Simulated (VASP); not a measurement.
# Sb (R-3m) in VASP: notebook

The runs below take Sb through relaxation of volume and atoms at fixed shape, single point, with PBE.

Program: VASP 6.6.1. These are calculated values, not measurements. Logs are shortened: lines on timing, memory, paths and dates and some standing lists are left out, and cuts for length are marked.

### Step 1. The cell of the first run

Symmetry: R-3m, No. 166, trigonal system. The conventional cell has a = 4.308 Å, b = 4.308 Å, c = 11.274 Å, α = 90.00°, β = 90.00°, γ = 120.00°. Sb (site symmetry 3m) has 6 Sb at 2.91 to 3.35 Å within 3.8 Å.

### Step 2. Relaxation of volume and atoms at fixed shape, PBE

INCAR reads:

```
PREC = Accurate ; ENCUT = 600
EDIFF = 1E-6 ; ISMEAR = -1
SIGMA = 0.05 ; LREAL = False
LASPH = True ; NELM = 100
ALGO = Normal ; ISIF = 8
LWAVE = False ; LCHARG = False
GGA = PE ; IBRION = 2
NSW = 60 ; EDIFFG = -0.03
```

KPOINTS reads:

```
regular mesh
0
Gamma
  6 6 6
```

POSCAR reads:

```
Sb
1.0
    2.1542000000      1.2437280000      3.7580000000
   -2.1542000000      1.2437280000      3.7580000000
    0.0000000000     -2.4874560000      3.7580000000
Sb
2
Direct
    0.2334900000      0.2334900000      0.2334900000
    0.7665100000      0.7665100000      0.7665100000
```

Potentials or basis: VASP PAW PBE potentials, release 64 (Sb).

Command:

```
> cat potpaw_PBE.64/Sb/POTCAR > POTCAR
> mpirun -np 1 vasp_std > vasp.out
```

OUTCAR:

```text
PREC = Accurate
   ENCUT = 600
   EDIFF = 1E-6
   ISMEAR = -1
   LREAL = False
   LASPH = True
   NELM = 100
   ISIF = 8
   GGA = PE
   IBRION = 2
   NSW = 60
   EDIFFG = -0.03

 ion  position               nearest neighbor table
   1  0.233  0.233  0.233-   2 2.91   2 2.91   2 2.91   2 3.35   2 3.35   2 3.35
   2  0.767  0.767  0.767-   1 2.91   1 2.91   1 2.91   1 3.35   1 3.35   1 3.35

  LATTYP: Found a trigonal (rhomboedric) cell.
 ALAT       =     4.5066618442
 COS(alpha) =     0.5430253418

  Lattice vectors:

 A1 = (   2.1542000000,   1.2437280000,   3.7580000000)
 A2 = (  -2.1542000000,   1.2437280000,   3.7580000000)
 A3 = (   0.0000000000,  -2.4874560000,   3.7580000000)

Analysis of symmetry for initial positions (statically):
=====================================================================
 Subroutine PRICEL returns:
 Original cell was already a primitive cell.

 Routine SETGRP: Setting up the symmetry group for a
 trigonal (rhombohedral) supercell.

 Subroutine GETGRP returns: Found 12 space group operations
 (whereof 12 operations were pure point group operations)
 out of a pool of 12 trial point group operations.

The static configuration has the point symmetry D_3d.

Analysis of symmetry for dynamics (positions and initial velocities):
=====================================================================
 Subroutine PRICEL returns:
 Original cell was already a primitive cell.

 Routine SETGRP: Setting up the symmetry group for a
 trigonal (rhombohedral) supercell.

 Subroutine GETGRP returns: Found 12 space group operations
 (whereof 12 operations were pure point group operations)
 out of a pool of 12 trial point group operations.

The dynamic configuration has the point symmetry D_3d.

 Subroutine INISYM returns: Found 12 space group operations
 (whereof 12 operations are pure point group operations),
 and found     1 'primitive' translations

----------------------------------------------------------------------------------------

                                     Primitive cell

  volume of cell :      60.4115

  direct lattice vectors                    reciprocal lattice vectors
     2.154200000  1.243728000  3.758000000     0.232104726  0.134005720  0.088699663
    -2.154200000  1.243728000  3.758000000    -0.232104726  0.134005720  0.088699663
     0.000000000 -2.487456000  3.758000000     0.000000000 -0.268011441  0.088699663

  length of vectors
     4.506661844  4.506661844  4.506661886     0.282307929  0.282307929  0.282307922

  position of ions in fractional coordinates (direct lattice)
     0.233490000  0.233490000  0.233490000
     0.766510000  0.766510000  0.766510000

  ion indices of the primitive-cell ions
   primitive index   ion index
                 1           1
                 2           2

----------------------------------------------------------------------------------------

 KPOINTS: regular mesh

Automatic generation of k-mesh.
 Grid dimensions read from file:
 generate k-points for:    6    6    6

 Generating k-lattice:

  Cartesian coordinates                     Fractional coordinates (reciprocal lattice)
     0.038684121  0.022334287  0.014783277     0.166666667 -0.000000000  0.000000000
    -0.038684121  0.022334287  0.014783277    -0.000000000  0.166666667  0.000000000
     0.000000000 -0.044668573  0.014783277     0.000000000  0.000000000  0.166666667

  Length of vectors
     0.047051322  0.047051322  0.047051320

  Shift w.r.t. Gamma in fractional coordinates (k-lattice)
     0.000000000  0.000000000  0.000000000

 Subroutine IBZKPT returns following result:
 ===========================================

 Found     32 irreducible k-points:

 Following reciprocal coordinates:
            Coordinates               Weight
  0.000000  0.000000  0.000000      1.000000
  0.166667 -0.000000  0.000000      6.000000
  0.333333 -0.000000  0.000000      6.000000
  0.500000  0.000000  0.000000      3.000000
  0.166667  0.166667  0.000000      6.000000
  0.333333  0.166667  0.000000     12.000000
[... 16 lines left out ...]
  0.500000  0.500000  0.166667      6.000000
 -0.333333  0.500000  0.166667     12.000000
 [... further k-points ...]
   k-points           NKPTS =     32   k-points in BZ     NKDIM =     32   number of bands    NBANDS=      9
   number of dos      NEDOS =    301   number of ions     NIONS =      2
   total plane-waves  NPLWV =  46656
   dimension x,y,z NGX =    36 NGY =   36 NGZ =   36
   dimension x,y,z NGXF=    72 NGYF=   72 NGZF=   72
   ions per type =               2
   NGX,Y,Z   is equivalent  to a cutoff of  13.28, 13.28, 13.28 a.u.
   NGXF,Y,Z  is equivalent  to a cutoff of  26.56, 26.56, 26.56 a.u.
 SYSTEM =  unknown system
   PREC   = accura    normal or accurate (medium, high low for compatibility)
   ISTART =      0    job   : 0-new  1-cont  2-samecut
   ICHARG =      2    charge: 1-file 2-atom 10-const
   ISPIN  =      1    spin polarized calculation?
   LNONCOLLINEAR =      F non collinear calculations
   LSORBIT =      F    spin-orbit coupling
   LASPH  =      T    aspherical Exc in radial PAW
   ENCUT  =  600.0 eV  44.10 Ry    6.64 a.u.   9.00  9.00  9.00*2*pi/ulx,y,z
   NELM   =    100;   NELMIN=  2; NELMDL= -5     # of ELM steps
   EDIFF  = 0.1E-05   stopping-criterion for ELM
   LREAL  =      F    real-space projection
   EDIFFG = -.3E-01   stopping-criterion for IOM
   NSW    =     60    number of steps for IOM
   IBRION =      2    ionic relax: 0-MD 1-quasi-New 2-CG
   NFREE  =      1    steps in history (QN), initial steepest desc. (CG)
   ISIF   =      8    stress and relaxation
   ISYM   =      2    0-nonsym 1-usesym 2-fastsym
   POTIM  = 0.5000    time-step for ionic-motion
   TEBEG  =    0.0;   TEEND  =   0.0 temperature during run
   PSTRESS=    0.0 pullay stress
   NELECT =      10.0000    total number of electrons
   NUPDOWN=      -1.0000    fix difference up-down
   EMIN   =  10.00;   EMAX   =-10.00  energy-range for DOS
   EFERMI =   0.00;   METHOD = LEGACY
   ISMEAR =    -1;   SIGMA  =   0.05  broadening in eV -4-tet -1-fermi 0-gaus
   EFERMI_NEDOS =   21; number of points for ismear=-14 and -15
   IALGO  =     38    algorithm
   IMIX   =      4    mixing-type and parameters
     AMIX     =   0.40;   BMIX     =  1.00
     AMIX_MAG =   1.60;   BMIX_MAG =  1.00
  volume/ion in A,a.u.               =      30.21       203.84
  Fermi-wavevector in a.u.,A,eV,Ry     =   0.898880  1.698637 10.993305  0.807985
  Thomas-Fermi vector in A             =   2.021644
   LORBIT       =      0    0 simple, 1 ext, 2 COOP (PROOUT), +10 PAW based schemes
   GGA     = PE    functional components
   LHFCALC =     F    Hartree Fock is set to
   AEXX    =    0.0000 exact exchange contribution
   IVDW    =     0    specifies the selected vdW correction
   LEPSILON=     F    determine dielectric tensor
   LRPA    =     F    only Hartree local field effects (RPA)
 conjugate gradient relaxation of ions
 non-spin polarized calculation
  energy-cutoff  :      600.00
  volume of cell :       60.41
 maximum number of plane-waves:      2039
   NGX = 17   NGY = 17   NGZ = 17

--------------------------------------- Ionic step        1  -------------------------------------------

 number of electron      10.0000000 magnetization

 Free energy of the ion-electron system (eV)
  ---------------------------------------------------
  ext. energy  EPLUGINS =         0.00000000
  ---------------------------------------------------
  free energy    TOTEN  =        -8.26962651 eV

  energy without entropy =       -8.26694274  energy(sigma->0) =       -8.26828462

------------------------ aborting loop because EDIFF is reached ----------------------------------------

  FORCE on cell =-STRESS in cart. coord.  units (eV):
  Direction    XX          YY          ZZ          XY          YZ          ZX
  --------------------------------------------------------------------------------------
  -------------------------------------------------------------------------------------
  Total        1.1085416      1.1085417      0.9800841      0.0000000     -0.0000000      0.0000000
  in kB       29.3997139     29.3997163     25.9928846      0.0000000     -0.0000000      0.0000000
  external PRESSURE =      28.2641049 kB  Pullay stress =       0.0000000 kB
[... 129 lines left out ...]
  energy  without entropy=       -8.2939572632  energy(sigma->0) =       -8.29508943

--------------------------------------- Ionic step        5  -------------------------------------------

 number of electron      10.0000000 magnetization

 Free energy of the ion-electron system (eV)
  ---------------------------------------------------
  ext. energy  EPLUGINS =         0.00000000
  ---------------------------------------------------
  free energy    TOTEN  =        -8.29765965 eV

  energy without entropy =       -8.29542674  energy(sigma->0) =       -8.29654319

 E-fermi :   6.5525     XC(G=0):  -9.2875

 val. band max:        6.5489610414   @ k =   0.3333   0.1667   0.1667
 cond. band min:       6.8343254472   @ k =   0.5000   0.5000   0.5000
 fundamental gap:      0.2853644058
 Fermi energy:         6.5524748134

 k-point     1 :       0.0000    0.0000    0.0000
  band No.  band energies     occupation
      1      -5.7194      2.00000
      2       1.5373      2.00000
      3       4.7198      2.00000
      4       4.8761      2.00000
      5       4.8761      2.00000
      6       8.5282      0.00000
      7       9.1793      0.00000
      8       9.1793      0.00000
      9      11.7605      0.00000
[... 265 lines left out ...]
 k-point    24 :      -0.3333    0.5000    0.1667
  band No.  band energies     occupation
      1      -3.2820      2.00000
      2      -1.9703      2.00000
      3       1.6470      2.00000
      4       2.4788      2.00000
      5       4.8487      2.00000
      6       8.4455      0.00000
      7       9.9262      0.00000
      8      12.0319      0.00000
      9      12.2342      0.00000

 [... further k-points ...]

------------------------ aborting loop because EDIFF is reached ----------------------------------------

  FORCE on cell =-STRESS in cart. coord.  units (eV):
  Direction    XX          YY          ZZ          XY          YZ          ZX
  --------------------------------------------------------------------------------------
  -------------------------------------------------------------------------------------
  Total       -0.0518680     -0.0518680      0.1068102      0.0000000      0.0000000      0.0000000
  in kB       -1.3007526     -1.3007527      2.6786035      0.0000000      0.0000000      0.0000000
  external PRESSURE =       0.0256994 kB  Pullay stress =       0.0000000 kB
[... 17 lines left out ...]
  FREE ENERGIE OF THE ION-ELECTRON SYSTEM (eV)
  ---------------------------------------------------
  free  energy   TOTEN  =        -8.2976596463 eV

  energy  without entropy=       -8.2954267427  energy(sigma->0) =       -8.29654319

 reached required accuracy - stopping structural energy minimisation
```

It took 76 s on 1 thread of Intel Xeon 8481C, shared host; peak memory 0.22 GiB.

Results:

```yaml
Free_energy: -8.2977 eV
Relaxed_volume: 31.94 Å³/atom
Relaxed_cell: a = 4.591 Å, b = 4.591 Å, c = 4.591 Å, α = 57.11°, β = 57.11°, γ = 57.11°
Space_group_after_relaxing_to_0.1_Å: R-3m (No. 166)
Energy_gained_by_relaxing: 14.0 meV/atom
Ionic_steps: 5
Pressure_after_relaxing: 0.0 GPa
Largest_force_after_relaxing: 0.018 eV/Å
Band_gap_on_the_k_mesh: zero (bands 5 and 6 overlap by 0.18 eV)
```

Forces in eV/Å, atoms in the order of the input:
```
Sb   0.000  0.000 -0.018
Sb   0.000  0.000  0.018
```

Stress tensor (GPa, compression positive):
```
-0.13  0.00  0.00
 0.00 -0.13  0.00
 0.00  0.00  0.27
```

Step by step:
| step | energy change (eV) | largest force (eV/Å) | pressure (GPa) | volume (Å³) |
| --- | --- | --- | --- | --- |
| 1 | 0.0000 | 0.1138 | 2.83 | 60.41 |
| 2 | -0.0155 | 0.3041 | -1.42 | 65.19 |
| 3 | -0.0247 | 0.1560 | 0.06 | 63.30 |
| 4 | -0.0266 | 0.1051 | 0.03 | 63.52 |
| 5 | -0.0280 | 0.0183 | 0.00 | 63.89 |

Final structure:
```yaml
crystal:
  lattice:
    - [2.19475, 1.26714, 3.82873]
    - [-2.19475, 1.26714, 3.82873]
    - [0.00000, -2.53428, 3.82873]
  atoms:
    - { symbol: Sb, position: [0.23223, 0.23223, 0.23223] }
    - { symbol: Sb, position: [0.76777, 0.76777, 0.76777] }
```

Caveat: spin-orbit coupling is left out, which moves the levels of the heavy elements. PBE usually gives volumes a little too large and moduli too small.

### Step 3. Single point, PBE

This run uses another cell than the first one, of 32.01 Å³/atom.

INCAR reads:

```
PREC = Accurate ; ENCUT = 520
EDIFF = 1E-7 ; ISMEAR = -1
SIGMA = 0.05 ; LREAL = False
LASPH = True ; NELM = 100
ALGO = Normal ; ISIF = 2
LWAVE = False ; LCHARG = True
GGA = PE ; LELF = True
LVHAR = True ; NBANDS = 12
```

KPOINTS is that of step 2.

POSCAR reads:

```
Sb
1.0
    2.1961699064      1.2679592867      3.8312163876
   -2.1961699064      1.2679592867      3.8312163876
    0.0000000000     -2.5359185733      3.8312163876
Sb
2
Direct
    0.2317049846      0.2317049846      0.2317049846
    0.7682950154      0.7682950154      0.7682950154
```

Potentials or basis: VASP PAW PBE potentials, release 64 (Sb).

Command:

```
> cat potpaw_PBE.64/Sb/POTCAR > POTCAR
> mpirun -np 1 vasp_std > vasp.out
```

Run time: 20 s. Hardware: 1 thread of Intel Xeon 8481C, shared host; peak memory 0.21 GiB.

Results (log left out):

```yaml
Free_energy: -8.2976 eV
Pressure: 0.1 GPa
Largest_force: 0.036 eV/Å
Band_gap_on_the_k_mesh: zero (bands 5 and 6 overlap by 0.18 eV)
```

Forces on the atoms (eV/Å):
```
Sb   0.000  0.000  0.036
Sb   0.000  0.000 -0.036
```

Stress tensor (GPa, compression positive):
```
-0.11  0.00  0.00
 0.00 -0.11  0.00
 0.00  0.00  0.38
```

Levels at points of the mesh, in eV from the Fermi level:
| k point | band 2 | band 3 | band 4 | band 5 | band 6 | band 7 | band 8 | band 9 |
| --- | --- | --- | --- | --- | --- | --- | --- | --- |
| (0.00, 0.00, 0.00) | -5.01 | -1.80 | -1.68 | -1.68 | 1.93 | 2.62 | 2.62 | 5.23 |
| (0.50, 0.00, 0.00) | -9.32 | -1.88 | -1.72 | -0.21 | -0.18 | 0.38 | 0.74 | 7.52 |
| (0.50, 0.50, 0.00) | -7.93 | -5.00 | -3.40 | -3.39 | 1.66 | 4.72 | 5.41 | 6.52 |
| (0.50, 0.50, 0.50) | -8.56 | -1.27 | -1.27 | -0.60 | 0.30 | 0.30 | 1.14 | 6.85 |

Caveat: spin-orbit coupling is left out, which moves the levels of the heavy elements.

The gap in the log of VASP goes by the Fermi energy; the results here count the filled bands.